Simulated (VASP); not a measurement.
# Mg24H49 (a cell with a defect) in VASP: electric field gradients with PBE

Aim: the electric field gradients of Mg24H49 (a cell with a defect) with PBE.

Everything below comes from runs of VASP 6.6.1. Logs are shortened: lines on timing, memory, paths and dates and some standing lists are left out, and cuts for length are marked.

## 1. The cell of the first run

The cell holds a defect, 73 atoms: a = 9.124 Å, b = 9.124 Å, c = 9.062 Å, α = 90.00°, β = 90.00°, γ = 90.00°.

## 2. Electric field gradients, PBE, collinear spin

The input, INCAR:

```
SYSTEM = Mg24H49
PREC     = Accurate       ! precision mode
ENCUT    = 520            ! plane-wave cutoff, eV
EDIFF    = 1E-8           ! SCF threshold, eV
ISMEAR   = 0              ! smearing method
SIGMA    = 0.01           ! smearing width, eV
LREAL    = Auto         
LASPH    = .TRUE.         ! aspherical terms in the spheres
NELM     = 150            ! most SCF steps
ALGO     = Normal         ! electronic algorithm
ISIF     = 2              ! what is computed and relaxed
LWAVE    = .FALSE.        ! write WAVECAR
LCHARG   = .FALSE.        ! write CHGCAR
ISPIN    = 2              ! spin polarisation
MAGMOM   = 1 0 0 0 0 0 0 0 0 0 0 0 0 0 0 0 0 0 0 0 0 0 0 0 0 0 0 0 0 0 0 0 0 0 0 0 0 0 0 0 0 0 0 0 0 0 0 0 0 0 0 0 0 0 0 0 0 0 0 0 0 0 0 0 0 0 0 0 0 0 0 0 0 ! initial moments
LORBIT   = 11             ! projections on sites
NUPDOWN  = 1.0            ! fixed moment
GGA      = PE             ! functional
LEFG     = .TRUE.       
NBANDS   = 94             ! bands
KPAR     = 2
```

The input, KPOINTS:

```
Automatic mesh
0
Gamma
  2 2 2
  0.5 0.5 0.5
```

The input, POSCAR:

```
Mg24H49
1.0
    9.1236000000      0.0000000000      0.0000000000
    0.0000000000      9.1236000000      0.0000000000
    0.0000000000      0.0000000000      9.0615000000
H Mg
49 24
Direct
    0.1235140000      0.1191530000      0.1031730000
    0.1529440000      0.1487070000      0.0013070000
    0.0891580000      0.8882650000      0.1646140000
    0.4030200000      0.0992000000      0.1656410000
    0.3465410000      0.8473500000      0.0004300000
    0.1573010000      0.1553980000      0.3397840000
    0.0973240000      0.9006320000      0.8360160000
    0.4063780000      0.0977110000      0.8308670000
    0.8916790000      0.0876180000      0.1648340000
    0.3492040000      0.3469140000      0.0010360000
    0.3467910000      0.8475770000      0.3316930000
    0.9031220000      0.0952110000      0.8359380000
    0.1012220000      0.4001500000      0.1656210000
    0.1539670000      0.6486410000      0.9983420000
    0.8406620000      0.8386180000      0.9980440000
    0.1546840000      0.1522080000      0.6647200000
    0.3540800000      0.3517440000      0.3409600000
    0.0999540000      0.4039550000      0.8309050000
    0.5969800000      0.9005890000      0.1658750000
    0.8494370000      0.3444910000      0.0002970000
    0.0986420000      0.9015980000      0.4988070000
    0.6514400000      0.1513630000      0.9984600000
    0.3480790000      0.8472190000      0.6667300000
    0.4057880000      0.0971960000      0.4999280000
    0.1543040000      0.6486590000      0.3342270000
    0.5974220000      0.8983210000      0.8331150000
    0.8496770000      0.8473960000      0.3327460000
    0.4031180000      0.5958810000      0.1672900000
    0.3518010000      0.3495090000      0.6636100000
    0.9039170000      0.0961340000      0.4987780000
    0.8499170000      0.3445820000      0.3317190000
    0.6513030000      0.1518650000      0.3341520000
    0.5981870000      0.4006540000      0.1673270000
    0.4039320000      0.5964480000      0.8329050000
    0.9031160000      0.5946800000      0.1659280000
    0.1525540000      0.6524680000      0.6663130000
    0.0996120000      0.4036020000      0.5000530000
    0.8495670000      0.8473410000      0.6686160000
    0.5987840000      0.4015130000      0.8328910000
    0.9008490000      0.5953290000      0.8331150000
    0.5986460000      0.8998680000      0.4992930000
    0.6522120000      0.6497250000      0.0011400000
    0.8495910000      0.3457980000      0.6668270000
    0.6550100000      0.1501270000      0.6662360000
    0.4050460000      0.5990710000      0.5002380000
    0.6546700000      0.6522850000      0.3342150000
    0.6014580000      0.4025570000      0.5002280000
    0.9022140000      0.5964280000      0.4992570000
    0.6539600000      0.6516430000      0.6638520000
    0.9849590000      0.9828790000      0.9991470000
    0.2647860000      0.2625960000      0.1764220000
    0.2566200000      0.2543420000      0.8256880000
    0.4999940000      0.9988650000      0.9984560000
    0.2492250000      0.7462700000      0.1664690000
    0.0059750000      0.0033650000      0.3292500000
    0.2508310000      0.7485630000      0.8328450000
    0.5006560000      0.9985610000      0.3330870000
    0.0033940000      0.0009840000      0.6662940000
    0.2512980000      0.2490350000      0.5021790000
    0.0010970000      0.4975650000      0.9984260000
    0.5024080000      0.9981420000      0.6657030000
    0.7489510000      0.2469560000      0.1664680000
    0.2503530000      0.7494720000      0.4996790000
    0.7509190000      0.2484890000      0.8328570000
    0.5023310000      0.4998620000      0.0001450000
    0.7499970000      0.7475880000      0.1684500000
    0.0008640000      0.4982850000      0.3331630000
    0.7471430000      0.7448790000      0.8313090000
    0.5050690000      0.5026390000      0.3347920000
    0.0003660000      0.5001660000      0.6656730000
    0.7519710000      0.2479740000      0.4996610000
    0.5034540000      0.5010610000      0.6656490000
    0.7549210000      0.7526360000      0.4995580000
```

Potentials or basis: VASP PAW PBE potentials, release 64 (H, Mg).

Launch:

```bash
cat potpaw_PBE.64/H/POTCAR potpaw_PBE.64/Mg/POTCAR > POTCAR
mpirun -np 4 vasp_std > vasp.out
```

OUTCAR:

```text
SYSTEM = Mg24H49
   PREC = Accurate
   ENCUT = 520
   EDIFF = 1E-8
   ISMEAR = 0
   LREAL = Auto
   LASPH = .TRUE.
   NELM = 150
   ISIF = 2
   ISPIN = 2
   LORBIT = 11
   NUPDOWN = 1.0
   GGA = PE

 ion  position               nearest neighbor table
   1  0.124  0.119  0.103-  51 1.95  50 2.01
   2  0.153  0.149  0.001-  52 2.09  50 2.15  51 2.15
   3  0.089  0.888  0.165-  54 1.95  50 1.97  55 1.98
   4  0.403  0.099  0.166-  51 1.96  53 1.98  57 1.98
   5  0.347  0.847  0.000-  53 1.97  56 1.97  54 1.98
   6  0.157  0.155  0.340-  59 1.91  55 1.96  51 2.03
   7  0.097  0.901  0.836-  50 1.95  56 1.97  58 1.98
[... 40 lines left out ...]
  48  0.902  0.596  0.499-  73 1.96  70 1.96  67 1.97
  49  0.654  0.652  0.664-  68 1.94  72 1.94  73 1.98
  50  0.985  0.983  0.999-  15 1.86  12 1.95   7 1.95   9 1.97   3 1.97   1 2.01   2 2.15  55 3.00
                            58 3.03  66 3.40  68 3.43  64 3.56  56 3.57  62 3.57  54 3.57
  51  0.265  0.263  0.176-  17 1.88  10 1.93  13 1.95   1 1.95   4 1.96   6 2.03   2 2.15  59 2.96
                            52 3.18  69 3.41  65 3.45  67 3.53  57 3.53  60 3.60  53 3.60  55 3.62
  52  0.257  0.254  0.826-  29 1.91  16 1.96  18 1.98   8 1.98  10 1.99   2 2.09  59 2.93  51 3.18
                            72 3.50  65 3.54  61 3.55  70 3.55  58 3.57  60 3.58  53 3.58
  53  0.500  0.999  0.998-  22 1.96   8 1.96   5 1.97  26 1.97  19 1.97   4 1.98  61 3.02  57 3.03
                            62 3.55  56 3.55  64 3.56  68 3.57  52 3.58  66 3.58  54 3.59  51 3.60
  54  0.249  0.746  0.166-   3 1.95  25 1.96  28 1.96  14 1.97  11 1.97   5 1.98  63 3.02  56 3.02
                            67 3.54  60 3.55  55 3.55  65 3.56  69 3.57  50 3.57  57 3.58  53 3.59
  55  0.006  0.003  0.329-   6 1.96   9 1.97   3 1.98  21 1.98  30 1.99  27 2.01  50 3.00  58 3.05
                            59 3.53  54 3.55  62 3.55  63 3.57  71 3.57  73 3.59  66 3.61  51 3.62
  56  0.251  0.749  0.833-  36 1.96  14 1.96  23 1.97  34 1.97   5 1.97   7 1.97  63 3.02  54 3.02
                            53 3.55  70 3.56  58 3.56  60 3.56  72 3.56  65 3.57  50 3.57  61 3.57
  57  0.501  0.999  0.333-  24 1.96  32 1.96  19 1.97  11 1.97  41 1.97   4 1.98  61 3.01  53 3.03
                            51 3.53  62 3.54  66 3.56  63 3.56  73 3.56  71 3.57  59 3.57  54 3.58
  58  0.003  0.001  0.666-  16 1.95  21 1.97  30 1.97  38 1.98   7 1.98  12 1.98  50 3.03  55 3.05
                            59 3.53  73 3.54  71 3.55  63 3.55  56 3.56  64 3.56  52 3.57  68 3.63
  59  0.251  0.249  0.502-   6 1.91  16 1.93  29 1.95  17 1.97  37 1.98  24 1.98  52 2.93  51 2.96
                            58 3.53  55 3.53  61 3.56  70 3.56  67 3.57  57 3.57  72 3.57  69 3.61
  60  0.001  0.498  0.998-  14 1.96  18 1.96  20 1.97  40 1.97  35 1.97  13 1.98  70 3.02  67 3.03
                            54 3.55  64 3.55  56 3.56  68 3.57  52 3.58  66 3.58  62 3.58  51 3.60
  61  0.502  0.998  0.666-   8 1.96  41 1.96  24 1.96  44 1.97  23 1.97  26 1.97  57 3.01  53 3.02
[... 11 lines left out ...]
  67  0.001  0.498  0.333-  25 1.96  37 1.96  31 1.97  35 1.97  48 1.97  13 1.99  70 3.01  60 3.03
                            51 3.53  54 3.54  66 3.56  71 3.56  73 3.56  63 3.57  59 3.57  62 3.58
  68  0.747  0.745  0.831-  15 1.93  49 1.94  26 1.96  40 1.96  42 1.97  38 1.98  73 3.01  66 3.06
                            50 3.43  72 3.48  65 3.51  70 3.55  61 3.55  53 3.57  60 3.57  58 3.63
  69  0.505  0.503  0.335-  46 1.93  17 1.95  45 1.96  47 1.96  33 1.97  28 1.97  72 3.00  65 3.03
                            51 3.41  66 3.50  73 3.55  63 3.56  71 3.56  54 3.57  62 3.57  59 3.61
  70  0.000  0.500  0.666-  18 1.96  48 1.96  37 1.96  36 1.96  43 1.97  40 1.97  67 3.01  60 3.02
                            68 3.55  73 3.55  52 3.55  63 3.56  56 3.56  59 3.56  71 3.56  64 3.57
  71  0.752  0.248  0.500-  30 1.96  44 1.96  32 1.97  47 1.97  43 1.97  31 1.97  64 3.02  62 3.02
                            58 3.55  61 3.56  67 3.56  70 3.56  69 3.56  57 3.57  72 3.57  55 3.57
  72  0.503  0.501  0.666-  49 1.94  29 1.96  45 1.96  47 1.96  39 1.97  34 1.97  69 3.00  65 3.03
                            68 3.48  52 3.50  64 3.56  56 3.56  63 3.57  71 3.57  59 3.57  73 3.58
  73  0.755  0.753  0.500-  27 1.94  48 1.96  41 1.96  38 1.96  49 1.98  46 1.98  66 3.00  68 3.01
                            58 3.54  70 3.55  61 3.55  69 3.55  57 3.56  67 3.56  72 3.58  55 3.59

  LATTYP: Found a simple tetragonal cell.
 ALAT       =     9.1236000000
[... 844 lines left out ...]

 VOLUME and BASIS-vectors are now :
 -----------------------------------------------------------------------------
  energy-cutoff  :      520.00
  volume of cell :      754.28
      direct lattice vectors                 reciprocal lattice vectors
     9.123600000  0.000000000  0.000000000     0.109605857  0.000000000  0.000000000
     0.000000000  9.123600000  0.000000000     0.000000000  0.109605857  0.000000000
     0.000000000  0.000000000  9.061500000     0.000000000  0.000000000  0.110357005

 POSITION                                       TOTAL-FORCE (eV/Angst)
 -----------------------------------------------------------------------------------
      1.12689      1.08710      0.93490         0.005932      0.000930     -0.028224
      1.39540      1.35674      0.01184        -0.013221      0.000379      0.023619
      0.81344      8.10417      1.49165        -0.003554      0.002785      0.005785
      3.67699      0.90506      1.50096         0.002925      0.000497      0.005461
      3.16170      7.73088      0.00390         0.001435     -0.002785     -0.001691
      1.43515      1.41779      3.07895         0.007178      0.002497     -0.002766
[... 65 lines left out ...]
      4.59331      4.57148      6.03178        -0.002582     -0.001225     -0.000572
      6.88760      6.86675      4.52674        -0.001789     -0.000151     -0.001548
 -----------------------------------------------------------------------------------
    total drift:                               -0.003557      0.004822      0.001442

  FREE ENERGIE OF THE ION-ELECTRON SYSTEM (eV)
  ---------------------------------------------------
  free  energy   TOTEN  =      -212.8994041472 eV

  energy  without entropy=     -212.8994041472  energy(sigma->0) =     -212.89940415

 Electric field gradients (V/A^2)
---------------------------------------------------------------------
 ion       V_xx      V_yy      V_zz      V_xy      V_xz      V_yz
---------------------------------------------------------------------
   1      -1.370    -1.369     2.739     4.931     0.432     0.439
   2      -1.651    -1.639     3.290     3.418    -1.489    -1.504
   3      -0.165    -0.735     0.900    -4.598     0.434     0.325
   4      -0.914     0.087     0.827    -4.497    -0.130     0.232
   5      -0.528    -0.458     0.986     4.476    -0.011    -0.013
   6      -0.184    -0.173     0.357     4.676     0.680     0.670
[... 65 lines left out ...]
  72       2.976     2.967    -5.942    -1.968     0.117     0.129
  73       3.160     3.158    -6.318     1.852     0.614     0.610
---------------------------------------------------------------------

 Electric field gradients after diagonalization (V/A^2)
 (convention: |V_zz| > |V_xx| > |V_yy|)
----------------------------------------------------------------------
 ion       V_xx      V_yy      V_zz     asymmetry (V_yy - V_xx)/ V_zz
----------------------------------------------------------------------
   1       3.891     2.410    -6.300       0.235
   2       4.780     0.283    -5.063       0.888
   3       4.159     0.944    -5.104       0.630
   4       4.131     0.807    -4.938       0.673
   5       3.983     0.986    -4.969       0.603
   6       4.707     0.147    -4.855       0.939
[... 65 lines left out ...]
  72       4.939     1.008    -5.947       0.661
  73       5.077     1.308    -6.384       0.590
----------------------------------------------------------------------

           NMR quadrupolar parameters

 Cq : quadrupolar parameter    Cq=e*Q*V_zz/h
 eta: asymmetry parameters     (V_yy - V_xx)/ V_zz
 Q  : nuclear electric quadrupole moment in mb (millibarn)
----------------------------------------------------------------------
 ion       Cq(MHz)       eta       Q (mb)
----------------------------------------------------------------------
   1      -0.015       0.235       1.000
   2      -0.012       0.888       1.000
   3      -0.012       0.630       1.000
   4      -0.012       0.673       1.000
   5      -0.012       0.603       1.000
   6      -0.012       0.939       1.000
[... 65 lines left out ...]
  72      -0.014       0.661       1.000
  73      -0.015       0.590       1.000
----------------------------------------------------------------------

 total charge

# of ion       s       p       d       tot
------------------------------------------
    1        0.540   0.020   0.000   0.560
    2        0.524   0.022   0.000   0.546
    3        0.564   0.003   0.000   0.567
    4        0.565   0.002   0.000   0.567
    5        0.565   0.002   0.000   0.568
    6        0.563   0.003   0.000   0.566
[... 65 lines left out ...]
   72        0.150   0.146   0.038   0.334
   73        0.150   0.146   0.038   0.334
--------------------------------------------------
tot         31.306   3.634   0.914  35.854

 magnetization (x)

# of ion       s       p       d       tot
------------------------------------------
    1        0.109   0.003   0.000   0.112
    2        0.041   0.010   0.000   0.051
    3        0.003   0.000   0.000   0.004
    4       -0.000   0.000   0.000  -0.000
    5        0.000   0.000   0.000   0.000
    6        0.005   0.001   0.000   0.006
[... 65 lines left out ...]
   72        0.001   0.000   0.000   0.001
   73        0.001   0.001   0.000   0.002
--------------------------------------------------
tot          0.224   0.054   0.018   0.296
```

Run time: 3.5 min. Hardware: 4 MPI ranks of Intel Xeon 6975P-C (Granite Rapids), shared host; peak memory 0.68 GiB.

What came out:

| Quantity | Value |
| --- | --- |
| Free energy | -212.8994 eV |
| Pressure | -0.8 GPa |
| Largest force | 0.029 eV/Å |
| Net moment | 1.00 μB per cell |
| Site moments | H +0.11, +0.05, +0.00, -0.00, +0.01 (each value once); Mg +0.00, +0.01, +0.05 (each value once) μB |
| Largest electric field gradient by atom | H -6.3, -5.1, -4.9, -5.0, -5.9, -5.2, -5.5, -5.4, -5.3 (each value once); Mg -8.2, +5.1, -8.9, -6.3, -5.6, -6.6, -6.1, -5.7, -8.7, -6.2, -6.8, -6.0, +5.5, -7.1, -5.9, -6.4 (each value once) V/Å² |
| Valence electrons inside the program's atomic spheres | H 0.56, 0.55, 0.57, 0.58 (each value once); Mg 0.34, 0.35, 0.33, 0.32 (each value once) |

Forces in eV/Å, atoms in the order of the input:
```
H    0.006  0.001 -0.028
H   -0.013  0.000  0.024
H   -0.004  0.003  0.006
H    0.003  0.000  0.005
H    0.001 -0.003 -0.002
H    0.007  0.002 -0.003
H    0.000 -0.001 -0.005
H   -0.001  0.001 -0.001
H   -0.002 -0.006 -0.003
H    0.003  0.003 -0.001
H    0.000  0.000 -0.001
H    0.000  0.000 -0.003
H   -0.002  0.007  0.003
H   -0.004  0.000  0.002
H   -0.002 -0.002  0.002
H    0.000  0.001  0.001
H    0.001  0.002  0.003
H    0.000 -0.004 -0.001
H    0.002  0.001  0.000
H   -0.001  0.000  0.000
H    0.000 -0.003 -0.002
H    0.001 -0.002  0.000
H    0.001  0.000  0.001
H    0.000  0.001  0.001
H   -0.001  0.003  0.000
H    0.000  0.002  0.000
H    0.002  0.003 -0.002
H    0.001 -0.001  0.000
H    0.000  0.000 -0.001
H    0.001  0.001 -0.001
H    0.000  0.001  0.001
H    0.002 -0.002 -0.001
H    0.002 -0.001 -0.001
H    0.000  0.001  0.000
H    0.000  0.002 -0.001
H   -0.001  0.002 -0.001
H   -0.001 -0.002 -0.001
H    0.001  0.000  0.001
H    0.002 -0.001  0.000
H   -0.001 -0.001  0.000
H    0.001  0.000 -0.001
H    0.001  0.000 -0.001
H   -0.001  0.001 -0.002
H   -0.001 -0.001  0.001
H    0.000  0.000  0.000
H    0.000 -0.001  0.002
H    0.000  0.001  0.001
H    0.001  0.000  0.001
H    0.001  0.000  0.001
Mg   0.017  0.010  0.003
Mg  -0.005 -0.014 -0.007
Mg  -0.002 -0.003  0.011
Mg  -0.003 -0.001  0.002
Mg   0.000  0.006 -0.003
Mg  -0.006 -0.007  0.003
Mg   0.001  0.000  0.003
Mg  -0.001  0.002 -0.002
Mg  -0.002 -0.001  0.003
Mg   0.001 -0.002 -0.005
Mg   0.003  0.003  0.002
Mg   0.000 -0.001 -0.001
Mg  -0.002  0.000  0.001
Mg   0.001  0.002  0.000
Mg  -0.001  0.000 -0.002
Mg  -0.004  0.001  0.000
Mg  -0.001  0.000  0.000
Mg   0.002 -0.001 -0.003
Mg   0.000  0.000  0.000
Mg  -0.002 -0.001  0.000
Mg   0.002 -0.001  0.004
Mg   0.001 -0.001  0.000
Mg  -0.003 -0.001 -0.001
Mg  -0.002  0.000 -0.002
```

Stress tensor (GPa, compression positive):
```
-0.95  0.27  0.00
 0.27 -0.95  0.00
 0.00  0.00 -0.50
```

Electric field gradients, principal values (V/Å²):
```csv
atom,least,middle,greatest (by size)
1 H,2.410,3.891,-6.300
2 H,0.283,4.780,-5.063
3 H,0.944,4.159,-5.104
4 H,0.807,4.131,-4.938
5 H,0.986,3.983,-4.969
6 H,0.147,4.707,-4.855
7 H,1.132,3.976,-5.108
8 H,1.227,3.778,-5.005
9 H,0.961,4.162,-5.123
10 H,1.740,3.294,-5.034
11 H,0.972,4.002,-4.974
12 H,1.134,3.980,-5.115
13 H,0.778,4.161,-4.940
14 H,1.003,4.046,-5.049
15 H,0.966,4.961,-5.927
16 H,0.592,4.586,-5.178
17 H,1.250,4.282,-5.532
18 H,1.216,3.789,-5.005
19 H,1.110,3.886,-4.996
20 H,0.988,3.997,-4.985
21 H,1.020,3.979,-4.999
22 H,1.002,4.046,-5.048
23 H,1.051,3.957,-5.008
24 H,1.162,3.868,-5.030
25 H,1.039,4.060,-5.099
26 H,0.963,4.087,-5.051
27 H,1.349,3.561,-4.910
28 H,1.014,3.972,-4.986
29 H,1.128,4.305,-5.433
30 H,1.007,3.987,-4.994
31 H,0.974,4.014,-4.988
32 H,1.040,4.053,-5.093
33 H,1.027,3.959,-4.986
34 H,1.055,3.925,-4.980
35 H,1.117,3.883,-5.000
36 H,1.072,3.997,-5.069
37 H,1.160,3.875,-5.034
38 H,1.051,3.871,-4.922
39 H,1.060,3.926,-4.986
40 H,0.970,4.080,-5.051
41 H,1.021,4.064,-5.084
42 H,0.958,4.230,-5.188
43 H,1.045,3.964,-5.009
44 H,1.078,3.989,-5.066
45 H,1.037,4.028,-5.065
46 H,0.866,4.413,-5.278
47 H,1.034,4.029,-5.063
48 H,1.022,4.066,-5.088
49 H,1.014,4.244,-5.258
50 Mg,2.931,5.287,-8.218
51 Mg,-0.380,-4.741,5.122
52 Mg,3.719,5.193,-8.913
53 Mg,1.223,5.071,-6.294
54 Mg,0.469,5.112,-5.582
55 Mg,2.263,4.330,-6.593
56 Mg,2.397,4.160,-6.557
57 Mg,1.181,4.923,-6.103
58 Mg,0.937,4.748,-5.684
59 Mg,3.512,5.182,-8.694
60 Mg,1.140,5.108,-6.248
61 Mg,2.453,4.378,-6.831
62 Mg,0.528,5.088,-5.616
63 Mg,1.267,4.755,-6.023
64 Mg,2.374,4.179,-6.553
65 Mg,-0.106,-5.416,5.522
66 Mg,2.820,4.288,-7.108
67 Mg,1.065,4.993,-6.058
68 Mg,1.111,5.209,-6.320
69 Mg,-0.247,-5.256,5.502
70 Mg,2.395,4.398,-6.793
71 Mg,1.237,4.775,-6.012
72 Mg,1.008,4.939,-5.947
73 Mg,1.308,5.077,-6.384
```

Caveat: without QUAD_EFG the Cq values of the log hold for a quadrupole moment of 1 mb, not for the nuclei; the total moment is fixed, so each spin has its own Fermi level and the state may be an excited one.
